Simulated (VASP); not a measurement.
# Pr2F (P6/mmm) in VASP: relaxation of cell and atoms with PBE

Aim: the relaxation of cell and atoms of Pr2F with PBE.

Everything below comes from runs of VASP 6.6.1. Logs are shortened: lines on timing, memory, paths and dates and some standing lists are left out, and cuts for length are marked.

**1. The cell of the first run**

It takes space group P6/mmm (No. 191, hexagonal). Conventional cell: a = 5.203 Å, b = 5.203 Å, c = 3.379 Å, α = 90.00°, β = 90.00°, γ = 120.00°. Within 4.0 Å of Pr (site symmetry -6m2) lie 5 Pr at 3.00 to 3.38 Å and 3 F at 3.00 Å. F (site symmetry 6/mmm) has 6 Pr at 3.00 Å and 2 F at 3.38 Å within 4.0 Å.

The cell was generated, and may not be a known phase.

**2. Relaxation of cell and atoms, PBE**

INCAR reads:

```
SYSTEM = Pr2F
PREC     = Accurate       ! precision mode
ENCUT    = 600            ! plane-wave cutoff, eV
EDIFF    = 1E-7           ! SCF threshold, eV
ISMEAR   = 0              ! smearing method
SIGMA    = 0.1            ! smearing width, eV
LREAL    = .False.        ! projectors in reciprocal space
LASPH    = .True.         ! aspherical terms in the spheres
NELM     = 200            ! most SCF steps
ALGO     = Normal         ! electronic algorithm
ISIF     = 3              ! what is computed and relaxed
LWAVE    = .False.        ! write WAVECAR
LCHARG   = .False.        ! write CHGCAR
GGA      = PE             ! functional
IBRION   = 2              ! ionic algorithm
NSW      = 100            ! ionic steps
EDIFFG   = -0.01          ! ionic threshold
GGA_COMPAT= .False.      
NELMIN   = 4            
LMAXMIX  = 6              ! l up to which the mixer works
```

KPOINTS reads:

```
Automatic mesh
0
Gamma
  12 12 14
  0 0 0
```

POSCAR reads:

```
Pr2F
1.0
    5.2028906117      0.0000000000      0.0000000000
   -2.6014453058      4.5058354428      0.0000000000
    0.0000000000      0.0000000000      3.3789221658
Pr F
2 1
Direct
    0.3333333333      0.6666666667      0.5000000000
    0.6666666667      0.3333333333      0.5000000000
    0.0000000000      0.0000000000      0.5000000000
```

Potentials or basis: VASP PAW PBE potentials, release 64 (Pr_3, F), 4f in core.

Run with:

```
> cat potpaw_PBE.64/Pr_3/POTCAR potpaw_PBE.64/F/POTCAR > POTCAR
> mpirun -np 1 vasp_std > vasp.out
```

OUTCAR:

```text
SYSTEM = Pr2F
   PREC = Accurate
   ENCUT = 600
   EDIFF = 1E-7
   ISMEAR = 0
   LREAL = .False.
   LASPH = .True.
   NELM = 200
   ISIF = 3
   GGA = PE
   IBRION = 2
   NSW = 100
   EDIFFG = -0.01
   NELMIN = 4

 ion  position               nearest neighbor table
   1  0.333  0.667  0.500-   2 3.00   2 3.00   2 3.00
   2  0.667  0.333  0.500-   1 3.00   1 3.00   1 3.00
   3  0.000  0.000  0.500-

  LATTYP: Found a hexagonal cell.
 ALAT       =     5.2028906117
 C/A-ratio  =     0.6494317136

  Lattice vectors:

 A1 = (   5.2028906117,   0.0000000000,   0.0000000000)
 A2 = (  -2.6014453058,   4.5058354428,   0.0000000000)
 A3 = (   0.0000000000,   0.0000000000,   3.3789221658)

Analysis of symmetry for initial positions (statically):
=====================================================================
 Subroutine PRICEL returns:
 Original cell was already a primitive cell.

 Routine SETGRP: Setting up the symmetry group for a
 hexagonal supercell.

 Subroutine GETGRP returns: Found 24 space group operations
 (whereof 24 operations were pure point group operations)
 out of a pool of 24 trial point group operations.

The static configuration has the point symmetry D_6h.

Analysis of symmetry for dynamics (positions and initial velocities):
=====================================================================
 Subroutine PRICEL returns:
 Original cell was already a primitive cell.

 Routine SETGRP: Setting up the symmetry group for a
 hexagonal supercell.

 Subroutine GETGRP returns: Found 24 space group operations
 (whereof 24 operations were pure point group operations)
 out of a pool of 24 trial point group operations.

The dynamic configuration has the point symmetry D_6h.

 Subroutine INISYM returns: Found 24 space group operations
 (whereof 24 operations are pure point group operations),
 and found     1 'primitive' translations

----------------------------------------------------------------------------------------

                                     Primitive cell

  volume of cell :      79.2133

  direct lattice vectors                    reciprocal lattice vectors
     5.202890612  0.000000000  0.000000000     0.192200850  0.110967213  0.000000000
    -2.601445306  4.505835443  0.000000000     0.000000000  0.221934425  0.000000000
     0.000000000  0.000000000  3.378922166     0.000000000  0.000000000  0.295952363

  length of vectors
     5.202890612  5.202890612  3.378922166     0.221934425  0.221934425  0.295952363

  position of ions in fractional coordinates (direct lattice)
[... 93 lines left out ...]
   NUPDOWN=      -1.0000    fix difference up-down
   EMIN   =  10.00;   EMAX   =-10.00  energy-range for DOS
   EFERMI =   0.00;   METHOD = LEGACY
   ISMEAR =     0;   SIGMA  =   0.10  broadening in eV -4-tet -1-fermi 0-gaus
   EFERMI_NEDOS =   21; number of points for ismear=-14 and -15
   IALGO  =     38    algorithm
   IMIX   =      4    mixing-type and parameters
     AMIX     =   0.40;   BMIX     =  1.00
     AMIX_MAG =   1.60;   BMIX_MAG =  1.00
  volume/ion in A,a.u.               =      26.40       178.19
  Fermi-wavevector in a.u.,A,eV,Ry     =   1.171138  2.213130 18.661266  1.371564
  Thomas-Fermi vector in A             =   2.307586
   LORBIT       =      0    0 simple, 1 ext, 2 COOP (PROOUT), +10 PAW based schemes
   GGA     = PE    functional components
   LHFCALC =     F    Hartree Fock is set to
   AEXX    =    0.0000 exact exchange contribution
   IVDW    =     0    specifies the selected vdW correction
   LEPSILON=     F    determine dielectric tensor
   LRPA    =     F    only Hartree local field effects (RPA)
 conjugate gradient relaxation of ions
 non-spin polarized calculation
 Gauss-broadening in eV      SIGMA  =   0.10
  energy-cutoff  :      600.00
  volume of cell :       79.21
 maximum number of plane-waves:      2671
 NGX is ok and might be reduce to    42
   NGX = 21   NGY = 21   NGZ = 13

--------------------------------------- Ionic step        1  -------------------------------------------

 number of electron      29.0000000 magnetization

 Free energy of the ion-electron system (eV)
  ---------------------------------------------------
  ext. energy  EPLUGINS =         0.00000000
  ---------------------------------------------------
  free energy    TOTEN  =       -12.50829370 eV

  energy without entropy =      -12.48980015  energy(sigma->0) =      -12.49904692

------------------------ aborting loop because EDIFF is reached ----------------------------------------

  FORCE on cell =-STRESS in cart. coord.  units (eV):
  Direction    XX          YY          ZZ          XY          YZ          ZX
  --------------------------------------------------------------------------------------
  -------------------------------------------------------------------------------------
  Total       -0.5779976     -0.5779976      0.2330333     -0.0000000      0.0000000      0.0000000
  in kB      -11.6906429    -11.6906429      4.7133573     -0.0000000      0.0000000      0.0000000
  external PRESSURE =      -6.2226428 kB  Pullay stress =       0.0000000 kB
[... 61 lines left out ...]
--------------------------------------- Ionic step        3  -------------------------------------------

 number of electron      28.9999994 magnetization

 Free energy of the ion-electron system (eV)
  ---------------------------------------------------
  ext. energy  EPLUGINS =         0.00000000
  ---------------------------------------------------
  free energy    TOTEN  =       -12.51691486 eV

  energy without entropy =      -12.49979718  energy(sigma->0) =      -12.50835602

 E-fermi :   3.5929     XC(G=0):  -9.6787

 val. band max:        3.5925765823   @ k =   0.1667   0.1667   0.1429
 cond. band min:       3.5960091610   @ k =   0.2500   0.0833   0.0000
 fundamental gap:      0.0034325787
 Fermi energy:         3.5928870926

 k-point     1 :       0.0000    0.0000    0.0000
  band No.  band energies     occupation
      1     -33.5737      2.00000
      2     -32.8416      2.00000
      3     -19.8746      2.00000
      4     -16.4571      2.00000
      5     -16.4571      2.00000
      6     -14.7049      2.00000
[... 481 lines left out ...]
      5     -16.0802      2.00000
      6     -14.6791      2.00000
[... 10 lines left out ...]
     17       4.4268      0.00000
     18       5.2239      0.00000

 [... further k-points ...]

------------------------ aborting loop because EDIFF is reached ----------------------------------------

  FORCE on cell =-STRESS in cart. coord.  units (eV):
  Direction    XX          YY          ZZ          XY          YZ          ZX
  --------------------------------------------------------------------------------------
  -------------------------------------------------------------------------------------
  Total       -0.0025810     -0.0025810      0.0048619     -0.0000000     -0.0000000      0.0000000
  in kB       -0.0533250     -0.0533250      0.1004495     -0.0000000     -0.0000000      0.0000000
  external PRESSURE =      -0.0020668 kB  Pullay stress =       0.0000000 kB
[... 18 lines left out ...]
  FREE ENERGIE OF THE ION-ELECTRON SYSTEM (eV)
  ---------------------------------------------------
  free  energy   TOTEN  =       -12.5169148556 eV

  energy  without entropy=      -12.4997971758  energy(sigma->0) =      -12.50835602

 reached required accuracy - stopping structural energy minimisation
```

OSZICAR:

```text
N       E                     dE             d eps       ncg     rms          rms(c)
DAV:   1     0.261017573197E+03    0.26102E+03   -0.15692E+04  5472   0.165E+03
DAV:   2     0.838897190314E+01   -0.25263E+03   -0.24800E+03  5826   0.377E+02
DAV:   3    -0.120479337126E+02   -0.20437E+02   -0.19849E+02  9048   0.937E+01
DAV:   4    -0.130718586216E+02   -0.10239E+01   -0.99408E+00  8168   0.161E+01
[... 32 lines left out ...]
DAV:   7    -0.125169136109E+02   -0.40831E-05   -0.11942E-05  7174   0.190E-02    0.823E-03
DAV:   8    -0.125169154522E+02   -0.18414E-05   -0.27604E-06  6378   0.152E-02    0.217E-03
DAV:   9    -0.125169151009E+02    0.35134E-06   -0.16968E-07  5182   0.286E-03    0.975E-04
DAV:  10    -0.125169148603E+02    0.24058E-06   -0.23649E-08  2920   0.133E-03    0.217E-04
DAV:  11    -0.125169148556E+02    0.47653E-08   -0.54338E-09  2836   0.555E-04
   3 F= -.12516915E+02 E0= -.12508356E+02  d E =-.862115E-02
```

CONTCAR:

```text
Pr2F
   1.00000000000000
     5.1342753259845013   -0.0000000000007614    0.0000000000000000
    -2.5671376629435696    4.4464128622845625   -0.0000000000000000
     0.0000000000000000    0.0000000000000000    3.3968879565674266
  Pr              F
     2     1
Direct
     0.3333333332999970    0.6666666667000030    0.5000000000000000
     0.6666666667000030    0.3333333332999970    0.5000000000000000
     0.0000000000000000    1.0000000000000000    0.5000000000000000

  0.00000000E+00  0.00000000E+00  0.00000000E+00
  0.00000000E+00  0.00000000E+00  0.00000000E+00
  0.00000000E+00  0.00000000E+00  0.00000000E+00
```

It took 8.1 min on 1 thread of AMD EPYC 9R45 (Zen 5), shared host; peak memory 0.37 GiB.

Results:

```
Free energy                           : -12.5169 eV
Relaxed volume                        : 25.85 Å³/atom
Relaxed cell                          : a = 5.134 Å, b = 5.134 Å, c = 3.397 Å, α = 90.00°, β = 90.00°, γ = 120.00°
Space group after relaxing (to 0.1 Å) : P6/mmm (No. 191)
Energy gained by relaxing             : 2.9 meV/atom
Ionic steps                           : 3
Pressure after relaxing               : 0.0 GPa
Band gap on the k mesh                : zero (an odd number of electrons rules out a gap without spin polarisation)
```

The path:
```tsv
step	energy change (eV)	largest force (eV/Å)	pressure (GPa)	volume (Å³)
1	0.0000	0.0000	-0.62	79.21
2	-0.0078	0.0000	-0.20	78.04
3	-0.0086	0.0000	0.00	77.55
```

Final structure:
```
CELL_PARAMETERS angstrom
5.13428 0.00000 0.00000
-2.56714 4.44641 0.00000
0.00000 0.00000 3.39689
ATOMIC_POSITIONS crystal
Pr 0.33333 0.66667 0.50000
Pr 0.66667 0.33333 0.50000
F 0.00000 0.00000 0.50000
```

Caveat: spin-orbit coupling is left out, which moves the levels of the heavy elements; the 4f electrons are frozen in the core, so they carry no moment and show no levels; the run has no spin polarisation.
